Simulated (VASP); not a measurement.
**NiO2: single point with PBEsol+U**

NiO2:

```
CELL_PARAMETERS angstrom
2.79878 0.00000 0.00000
-1.39939 2.42381 0.00000
0.00000 0.00000 4.61827
ATOMIC_POSITIONS crystal
Ni 0.00000 0.00000 0.50000
O 0.66667 0.33333 0.70604
O 0.33333 0.66667 0.29396
```

```
Program             : VASP 6.6.1
Task                : single point
Functional          : PBEsol
Potentials or basis : VASP PAW PBE potentials, release 64 (Ni, O)
Cutoff              : 600 eV
k mesh              : 13 × 13 × 7
Occupations         : fermi-dirac, width 0.1 eV
Spin                : collinear spin, ferromagnetic start
Starting moments    : [1.5, 0.0, 0.0] μB
Hubbard terms       : Ni d U = 4.9 eV, J = 0.9 eV
```

- Pressure: -9.6 GPa
- Largest force: 0.661 eV/Å
- Band gap on the k mesh: 1.27 eV (least direct gap 1.47 eV)
- Net moment: 0.00 μB per cell
- Valence electrons inside the program's atomic spheres: Ni 9.62; O 4.88

Forces on the atoms (eV/Å):
```
Ni   0.000  0.000  0.000
O    0.000  0.000 -0.661
O    0.000  0.000  0.661
```

Stress tensor (GPa, compression positive):
```
-11.22   0.00   0.00
  0.00 -11.22   0.00
  0.00   0.00  -6.29
```

Levels at points of the mesh, in eV from the valence-band top:
Spin up:
| k point | band 7 | band 8 | band 9 | band 10 | band 11 | band 12 | band 13 | band 14 | band 15 | band 16 |
| --- | --- | --- | --- | --- | --- | --- | --- | --- | --- | --- |
| (0.00, 0.00, 0.00) | -2.93 | -0.90 | -0.55 | -0.55 | -0.23 | 2.53 | 2.53 | 8.15 | 11.56 | 15.37 |
Spin down:
```csv
k point,band 9,band 10,band 11,band 12,band 13,band 14
"(0.00, 0.00, 0.00)",-0.55,-0.55,-0.23,2.53,2.53,8.15
```

Eigenvalues of the final occupation matrices:
```
    site  spin  trace               eigenvalues
site 1 d     1   4.18  0.61 0.61 0.98 0.99 0.99
site 1 d     2   4.18  0.61 0.61 0.98 0.99 0.99
```

Wall time 6.9 min on 1 thread of Intel Xeon 8259CL, with other jobs on the host, peak memory 0.29 GiB.

Caveat: the cell stands under tension; the moments typed at the start vanished in this run; the PAW data sets were made with another functional, which shifts forces and pressure a little. A k mesh can miss the band edges.
